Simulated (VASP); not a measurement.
Input of a VASP 6.6.1 run:

The input INCAR:

```
  ALGO = Normal
  EDIFF = 1E-6
  ENCUT = 420
  GGA = PE
  GGA_COMPAT = False
  ISIF = 2
  ISMEAR = 0
  LASPH = True
  LCHARG = False
  LREAL = Auto
  LWAVE = False
  NBANDS = 86
  NELECT = 130.0
  NELM = 120
  PREC = Accurate
  SIGMA = 0.01
```

The input KPOINTS:

```
Automatic mesh
0
Gamma
  1 1 1
  0.25 0.25 0.25
```

Contents of POSCAR:

```
B16P16H
1.0
   -4.5480984000      4.5480984000     -4.5480984000
    4.5480984000      4.5480984000      4.5480984000
    4.5480984000     -4.5480984000     -4.5480984000
B P H
16 16 1
Direct
    0.0016244143      0.0014253907     -0.0003820021
   -0.0012211708      0.2486225042      0.7495417367
   -0.0012574032      0.4985773258      0.4995494494
    0.0017433867      0.7486710994      0.2524676838
    0.2488232260     -0.0014723890      0.7495526545
    0.2500252001      0.2497947384      0.5007044248
    0.2488842185      0.4985696857      0.2495550282
    0.2480274734      0.7488109186     -0.0002805514
    0.4987533992     -0.0014812424      0.4995852219
    0.4988210457      0.2485982258      0.2495544953
    0.4959732320      0.4957478013     -0.0003458636
    0.4960875877      0.7487476251      0.7468155614
    0.7489313964      0.0015113464      0.2524489444
    0.7490132953      0.2478259297     -0.0002925515
    0.7489438661      0.4957834484      0.7467687150
    0.7490209243      0.7487905848      0.4987058705
   -0.0012870977     -0.0015079043      0.7489387177
   -0.0003425965      0.2491766958      0.5001043043
   -0.0012127070      0.4980157716      0.2494677756
   -0.0077725276      0.7486552021     -0.0004153334
    0.2493608804     -0.0005921713      0.5001013963
    0.2493882025      0.2491124552      0.2503569197
    0.2483498451      0.4987747834     -0.0004080611
    0.2483539316      0.7486082802      0.7496996083
    0.4982851140     -0.0014776560      0.2495228304
    0.4990085994      0.2480872948     -0.0004027610
    0.5058774143      0.5056265323      0.7565854234
    0.4990444749      0.7486278977      0.4990990603
    0.7489056647     -0.0079000771     -0.0003742660
    0.7488394616      0.2480921582      0.7496933413
    0.7488610743      0.4988170480      0.4990986709
    0.7489048086      0.7486387336      0.2428472355
    0.7485024689      0.7485752190      0.9993241219
```

Potentials or basis: VASP PAW PBE potentials, release 64 (B, P, H).

Run with:

```sh
$ cat potpaw_PBE.64/B/POTCAR potpaw_PBE.64/P/POTCAR potpaw_PBE.64/H/POTCAR > POTCAR
$ mpirun -np 1 vasp_std > vasp.out
```

Task: Estimate the largest force.

Result: 0.025 eV/Å.

Forces in eV/Å, atoms in the order of the input:
```
B   -0.001  0.002 -0.001
B   -0.005  0.008 -0.009
B   -0.005  0.010 -0.010
B   -0.004  0.005  0.015
B    0.007  0.011  0.004
B    0.001 -0.004 -0.002
B    0.007  0.000 -0.004
B   -0.013 -0.009  0.003
B    0.003  0.012  0.001
B    0.006  0.001 -0.007
B   -0.004  0.016 -0.001
B   -0.003  0.000 -0.004
B   -0.009  0.001 -0.001
B   -0.006 -0.006  0.010
B    0.011  0.002  0.002
B   -0.007 -0.012  0.007
P    0.007  0.002 -0.007
P    0.008 -0.008  0.006
P    0.006 -0.001 -0.001
P    0.013 -0.013  0.004
P   -0.004 -0.007 -0.009
P   -0.007  0.007  0.011
P    0.004  0.001  0.005
P    0.003 -0.006 -0.002
P    0.002  0.001  0.000
P   -0.001  0.002  0.001
P    0.009  0.004 -0.005
P   -0.003 -0.001  0.000
P   -0.011 -0.019 -0.013
P    0.004 -0.005 -0.001
P   -0.001  0.000  0.004
P   -0.004  0.007  0.011
H   -0.003 -0.002 -0.010
```

Caveat: the k points lie up to 0.98 Å⁻¹ apart, too coarse for converged energies, forces and pressures; the cell carries a net charge on a neutralising background, which shifts energy and pressure.

Time and hardware: the PBE single point behind this (33 atoms in its input) needed 71 s of wall time on one MPI rank of Intel Xeon 8481C. The host was shared, so the time is rough.
